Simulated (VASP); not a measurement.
# BeSi (L10 type) in VASP: further runs

Runs on BeSi (L10 type). Level: PBE. Tasks: single point.

Program: VASP 6.6.1. These are calculated values, not measurements. Logs are shortened: lines on timing, memory, paths and dates and some standing lists are left out, and cuts for length are marked.

**1. The cell of the first run**

The structure is tetragonal, space group P4/mmm (No. 123). The conventional cell has a = 2.556 Å, b = 2.556 Å, c = 3.420 Å, α = 90.00°, β = 90.00°, γ = 90.00°. Be (site symmetry 4/mmm) has 8 Si at 2.49 Å and 10 Be at 2.56 to 3.61 Å within 3.7 Å. Within 3.7 Å of Si (site symmetry 4/mmm) lie 8 Be at 2.49 Å and 10 Si at 2.56 to 3.61 Å.

**2. Single point, PBE**

INCAR

```
PREC = Accurate ; ENCUT = 600
EDIFF = 1E-6 ; ISMEAR = 1
SIGMA = 0.2 ; LREAL = False
LASPH = True ; NELM = 120
ALGO = Normal ; ISIF = 2
LWAVE = False ; LCHARG = False
GGA = PE ; NBANDS = 10
GGA_COMPAT = False
```

KPOINTS

```
regular mesh
0
Gamma
  14 14 11
```

POSCAR

```
BeSi
1.0
    2.5556768585      0.0000000000      0.0000000000
    0.0000000000      2.5556768585      0.0000000000
    0.0000000000      0.0000000000      3.4196826506
Be Si
1 1
Direct
    0.0000000000      0.0000000000      0.0000000000
    0.5000000000      0.5000000000      0.5000000000
```

Potentials or basis: VASP PAW PBE potentials, release 64 (Be, Si).

On the command line:

```sh
cat potpaw_PBE.64/Be/POTCAR potpaw_PBE.64/Si/POTCAR > POTCAR
mpirun -np 1 vasp_std > vasp.out
```

OUTCAR:

```text
PREC = Accurate
   ENCUT = 600
   EDIFF = 1E-6
   ISMEAR = 1
   LREAL = False
   LASPH = True
   NELM = 120
   ISIF = 2
   GGA = PE

 ion  position               nearest neighbor table
   1  0.000  0.000  0.000-   2 2.49   2 2.49   2 2.49   2 2.49   2 2.49   2 2.49   2 2.49   2 2.49

   2  0.500  0.500  0.500-   1 2.49   1 2.49   1 2.49   1 2.49   1 2.49   1 2.49   1 2.49   1 2.49

  LATTYP: Found a simple tetragonal cell.
 ALAT       =     2.5556768585
 C/A-ratio  =     1.3380731759

  Lattice vectors:

 A1 = (   2.5556768585,   0.0000000000,   0.0000000000)
 A2 = (   0.0000000000,   2.5556768585,   0.0000000000)
 A3 = (   0.0000000000,   0.0000000000,   3.4196826506)

Analysis of symmetry for initial positions (statically):
=====================================================================
 Subroutine PRICEL returns:
 Original cell was already a primitive cell.

 Routine SETGRP: Setting up the symmetry group for a
 simple tetragonal supercell.

 Subroutine GETGRP returns: Found 16 space group operations
 (whereof 16 operations were pure point group operations)
 out of a pool of 16 trial point group operations.

The static configuration has the point symmetry D_4h.

Analysis of symmetry for dynamics (positions and initial velocities):
=====================================================================
 Subroutine PRICEL returns:
 Original cell was already a primitive cell.

 Routine SETGRP: Setting up the symmetry group for a
 simple tetragonal supercell.

 Subroutine GETGRP returns: Found 16 space group operations
 (whereof 16 operations were pure point group operations)
 out of a pool of 16 trial point group operations.

The dynamic configuration has the point symmetry D_4h.

 Subroutine INISYM returns: Found 16 space group operations
 (whereof 16 operations are pure point group operations),
 and found     1 'primitive' translations

----------------------------------------------------------------------------------------

                                     Primitive cell

  volume of cell :      22.3356

  direct lattice vectors                    reciprocal lattice vectors
     2.555676859  0.000000000  0.000000000     0.391285775  0.000000000  0.000000000
     0.000000000  2.555676859  0.000000000     0.000000000  0.391285775  0.000000000
     0.000000000  0.000000000  3.419682651     0.000000000  0.000000000  0.292424796

  length of vectors
     2.555676859  2.555676859  3.419682651     0.391285775  0.391285775  0.292424796

  position of ions in fractional coordinates (direct lattice)
     0.000000000  0.000000000  0.000000000
     0.500000000  0.500000000  0.500000000

  ion indices of the primitive-cell ions
   primitive index   ion index
                 1           1
                 2           2

----------------------------------------------------------------------------------------

 KPOINTS: regular mesh

Automatic generation of k-mesh.
 Grid dimensions read from file:
 generate k-points for:   14   14   11

 Generating k-lattice:

  Cartesian coordinates                     Fractional coordinates (reciprocal lattice)
     0.027948984  0.000000000  0.000000000     0.071428571  0.000000000  0.000000000
     0.000000000  0.027948984  0.000000000     0.000000000  0.071428571  0.000000000
     0.000000000  0.000000000  0.026584072     0.000000000  0.000000000  0.090909091

  Length of vectors
     0.027948984  0.027948984  0.026584072

  Shift w.r.t. Gamma in fractional coordinates (k-lattice)
     0.000000000  0.000000000  0.000000000

 Subroutine IBZKPT returns following result:
 ===========================================

 Found    216 irreducible k-points:

 Following reciprocal coordinates:
            Coordinates               Weight
  0.000000  0.000000  0.000000      1.000000
  0.071429  0.000000  0.000000      4.000000
  0.142857  0.000000  0.000000      4.000000
  0.214286  0.000000  0.000000      4.000000
  0.285714  0.000000  0.000000      4.000000
  0.357143  0.000000  0.000000      4.000000
[... 16 lines left out ...]
  0.285714  0.214286  0.000000      8.000000
  0.357143  0.214286  0.000000      8.000000
 [... further k-points ...]
   k-points           NKPTS =    216   k-points in BZ     NKDIM =    216   number of bands    NBANDS=     10
   number of dos      NEDOS =    301   number of ions     NIONS =      2
   total plane-waves  NPLWV =  11200
   dimension x,y,z NGX =    20 NGY =   20 NGZ =   28
   dimension x,y,z NGXF=    40 NGYF=   40 NGZF=   56
   ions per type =               1   1
   NGX,Y,Z   is equivalent  to a cutoff of  13.01, 13.01, 13.61 a.u.
   NGXF,Y,Z  is equivalent  to a cutoff of  26.02, 26.02, 27.22 a.u.
 SYSTEM =  unknown system
   PREC   = accura    normal or accurate (medium, high low for compatibility)
   ISTART =      0    job   : 0-new  1-cont  2-samecut
   ICHARG =      2    charge: 1-file 2-atom 10-const
   ISPIN  =      1    spin polarized calculation?
   LNONCOLLINEAR =      F non collinear calculations
   LSORBIT =      F    spin-orbit coupling
   LASPH  =      T    aspherical Exc in radial PAW
   ENCUT  =  600.0 eV  44.10 Ry    6.64 a.u.   5.10  5.10  6.83*2*pi/ulx,y,z
   NELM   =    120;   NELMIN=  2; NELMDL= -5     # of ELM steps
   EDIFF  = 0.1E-05   stopping-criterion for ELM
   LREAL  =      F    real-space projection
   EDIFFG = 0.1E-04   stopping-criterion for IOM
   NSW    =      0    number of steps for IOM
   IBRION =     -1    ionic relax: 0-MD 1-quasi-New 2-CG
   NFREE  =      0    steps in history (QN), initial steepest desc. (CG)
   ISIF   =      2    stress and relaxation
   ISYM   =      2    0-nonsym 1-usesym 2-fastsym
   POTIM  = 0.5000    time-step for ionic-motion
   TEBEG  =    0.0;   TEEND  =   0.0 temperature during run
   PSTRESS=    0.0 pullay stress
   NELECT =       6.0000    total number of electrons
   NUPDOWN=      -1.0000    fix difference up-down
   EMIN   =  10.00;   EMAX   =-10.00  energy-range for DOS
   EFERMI =   0.00;   METHOD = LEGACY
   ISMEAR =     1;   SIGMA  =   0.20  broadening in eV -4-tet -1-fermi 0-gaus
   EFERMI_NEDOS =   21; number of points for ismear=-14 and -15
   IALGO  =     38    algorithm
   IMIX   =      4    mixing-type and parameters
     AMIX     =   0.40;   BMIX     =  1.00
     AMIX_MAG =   1.60;   BMIX_MAG =  1.00
  volume/ion in A,a.u.               =      11.17        75.36
  Fermi-wavevector in a.u.,A,eV,Ry     =   1.056313  1.996142 15.181346  1.115797
  Thomas-Fermi vector in A             =   2.191544
   LORBIT       =      0    0 simple, 1 ext, 2 COOP (PROOUT), +10 PAW based schemes
   GGA     = PE    functional components
   LHFCALC =     F    Hartree Fock is set to
   AEXX    =    0.0000 exact exchange contribution
   IVDW    =     0    specifies the selected vdW correction
   LEPSILON=     F    determine dielectric tensor
   LRPA    =     F    only Hartree local field effects (RPA)
 non-spin polarized calculation
 Methfessel and Paxton  Order N= 1 SIGMA  =   0.20
  energy-cutoff  :      600.00
  volume of cell :       22.34
 maximum number of plane-waves:       768
   NGX = 11   NGY = 11   NGZ = 13

 number of electron       6.0000000 magnetization

 Free energy of the ion-electron system (eV)
  ---------------------------------------------------
  ext. energy  EPLUGINS =         0.00000000
  ---------------------------------------------------
  free energy    TOTEN  =        -8.41005262 eV

  energy without entropy =       -8.41047581  energy(sigma->0) =       -8.41019368

 E-fermi :   9.3023     XC(G=0): -10.9799

 val. band max:        9.2933218514   @ k =   0.3571   0.2143   0.4545
 cond. band min:       9.3136872950   @ k =   0.5000   0.3571   0.1818
 fundamental gap:      0.0203654435
 Fermi energy:         9.3023265933

 k-point     1 :       0.0000    0.0000    0.0000
  band No.  band energies     occupation
      1      -4.6361      2.00000
      2       5.6916      2.00000
      3       9.3870      0.34994
      4      14.3552      0.00000
      5      14.3552      0.00000
      6      15.7699      0.00000
      7      20.9381      0.00000
      8      23.9453      0.00000
      9      24.1089      0.00000
     10      24.1089      0.00000

 k-point     2 :       0.0714    0.0000    0.0000
  band No.  band energies     occupation
      1      -4.5292      2.00000
      2       5.7997      2.00000
      3       9.4348      0.10789
      4      12.7278     -0.00000
      5      14.4553      0.00000
      6      17.0755      0.00000
      7      21.3985      0.00000
      8      22.8146      0.00000
      9      23.5647      0.00000
     10      24.1162      0.00000

 k-point     3 :       0.1429    0.0000    0.0000
  band No.  band energies     occupation
      1      -4.2092      2.00000
      2       6.1239      2.00000
      3       9.3491      0.61605
      4      10.8131     -0.00000
      5      14.7547      0.00000
      6      18.2487      0.00000
      7      20.7194      0.00000
      8      21.5294      0.00000
      9      23.7773      0.00000
     10      24.0889      0.00000

 k-point     4 :       0.2143    0.0000    0.0000
  band No.  band energies     occupation
      1      -3.6785      2.00000
      2       6.6640      2.00000
      3       7.8692      2.00000
      4      10.5084     -0.00000
      5      15.2514      0.00000
      6      18.4960      0.00000
      7      18.9371      0.00000
      8      20.2946      0.00000
      9      23.8484      0.00000
     10      25.9787      0.00000
[... 222 lines left out ...]
 k-point    22 :       0.2143    0.2143    0.0000
  band No.  band energies     occupation
      1      -2.7216      2.00000
      2       7.6354      2.00000
      3       8.0211      2.00000
      4       9.5986     -0.05694
      5      12.0635     -0.00000
      6      18.5194      0.00000
      7      18.9788      0.00000
      8      20.3447      0.00000
      9      20.9109      0.00000
     10      24.3802      0.00000

 k-point    23 :       0.2857    0.2143    0.0000
  band No.  band energies     occupation
      1      -1.9854      2.00000
      2       6.5757      2.00000
      3       8.3896      2.00000
      4       9.9357     -0.00007
      5      12.3534     -0.00000
      6      17.0953      0.00000
      7      18.1347      0.00000
      8      18.5548      0.00000
      9      20.8593      0.00000
     10      24.1188      0.00000

 k-point    24 :       0.3571    0.2143    0.0000
  band No.  band energies     occupation
      1      -1.0536      2.00000
      2       4.8259      2.00000
      3       9.3571      0.55519
      4      10.8103     -0.00000
      5      12.8909     -0.00000
      6      15.2588      0.00000
      7      16.6435      0.00000
      8      17.2558      0.00000
      9      21.6116      0.00000
     10      24.3466      0.00000

 [... further k-points ...]

------------------------ aborting loop because EDIFF is reached ----------------------------------------

  FORCE on cell =-STRESS in cart. coord.  units (eV):
  Direction    XX          YY          ZZ          XY          YZ          ZX
  --------------------------------------------------------------------------------------
  -------------------------------------------------------------------------------------
  Total       -0.0023114     -0.0023114     -0.0111474      0.0000000      0.0000000      0.0000000
  in kB       -0.1658015     -0.1658015     -0.7996217      0.0000000      0.0000000      0.0000000
  external PRESSURE =      -0.3770749 kB  Pullay stress =       0.0000000 kB

 VOLUME and BASIS-vectors are now :
 -----------------------------------------------------------------------------
  energy-cutoff  :      600.00
  volume of cell :       22.34
      direct lattice vectors                 reciprocal lattice vectors
     2.555676859  0.000000000  0.000000000     0.391285775  0.000000000  0.000000000
     0.000000000  2.555676859  0.000000000     0.000000000  0.391285775  0.000000000
     0.000000000  0.000000000  3.419682651     0.000000000  0.000000000  0.292424796

 POSITION                                       TOTAL-FORCE (eV/Angst)
 -----------------------------------------------------------------------------------
      0.00000      0.00000      0.00000         0.000000      0.000000      0.000000
      1.27784      1.27784      1.70984         0.000000      0.000000      0.000000
 -----------------------------------------------------------------------------------
    total drift:                                0.000000     -0.000000     -0.000000

  FREE ENERGIE OF THE ION-ELECTRON SYSTEM (eV)
  ---------------------------------------------------
  free  energy   TOTEN  =        -8.4100526171 eV

  energy  without entropy=       -8.4104758128  energy(sigma->0) =       -8.41019368
```

Wall time 31 s (1 thread of Intel Xeon 8481C, shared host); peak memory 0.17 GiB.

What came out:

```yaml
Free_energy: -8.4101 eV
Pressure: 0.0 GPa
Band_gap_on_the_k_mesh: zero (bands 3 and 4 overlap by 9.89 eV)
```

**3. Single point, PBE (atom 1 (Be) moved by [0.035355, 0.035355, 0.0] A)**

INCAR

```
SYSTEM = BeSi
PREC = Accurate ; ENCUT = 600
EDIFF = 1E-6 ; ISMEAR = -1
SIGMA = 0.05 ; LREAL = .False.
LASPH = .True. ; NELM = 120
ALGO = Normal ; ISIF = 2
LWAVE = .False. ; LCHARG = .False.
GGA = PE ; NBANDS = 10
GGA_COMPAT = .False.
```

KPOINTS

```
Automatic mesh
0
Gamma
  14 14 11
  0 0 0
```

POSCAR, as its differences from that of step 2:

```diff
@@ -8,3 +8,3 @@
 Direct
-    0.0000000000      0.0000000000      0.0000000000
+    0.0138339086      0.0138339086      0.0000000000
     0.5000000000      0.5000000000      0.5000000000
```

Potentials or basis: VASP PAW PBE potentials, release 64 (Be, Si).

On the command line:

```sh
cat potpaw_PBE.64/Be/POTCAR potpaw_PBE.64/Si/POTCAR > POTCAR
mpirun -np 1 vasp_std > vasp.out
```

Wall time 41 s (1 thread of Intel Xeon (Emerald Rapids), shared host); peak memory 0.2 GiB.

The run converged. Its results:

| Item | Value |
| --- | --- |
| Free energy | -8.4117 eV |
| Pressure | 0.1 GPa |
| Largest force | 0.032 eV/Å |
| Band gap on the k mesh | zero (bands 3 and 4 overlap by 9.89 eV) |

Forces on the atoms (eV/Å):
```
Be  -0.022 -0.022  0.000
Si   0.022  0.022  0.000
```

Stress tensor (GPa, compression positive):
```
0.07 0.19 0.00
0.19 0.07 0.00
0.00 0.00 0.03
```

Levels at points of the mesh, in eV from the Fermi level:
| k point | band 1 | band 2 | band 3 | band 4 | band 5 | band 6 | band 7 |
| --- | --- | --- | --- | --- | --- | --- | --- |
| (0.00, 0.00, 0.00) | -13.94 | -3.61 | 0.09 | 5.06 | 5.06 | 6.47 | 11.58 |
| (0.50, 0.00, 0.00) | -9.43 | -7.94 | 1.49 | 1.85 | 3.44 | 6.24 | 9.34 |
| (0.50, 0.50, 0.00) | -4.71 | -4.71 | -3.11 | -0.81 | 5.81 | 6.18 | 6.64 |

Caveat: the cell differs from its parent crystal (atom 1 (Be) moved by [0.035355, 0.035355, 0.0] A).

The gap in the log of VASP goes by the Fermi energy; the results here count the filled bands.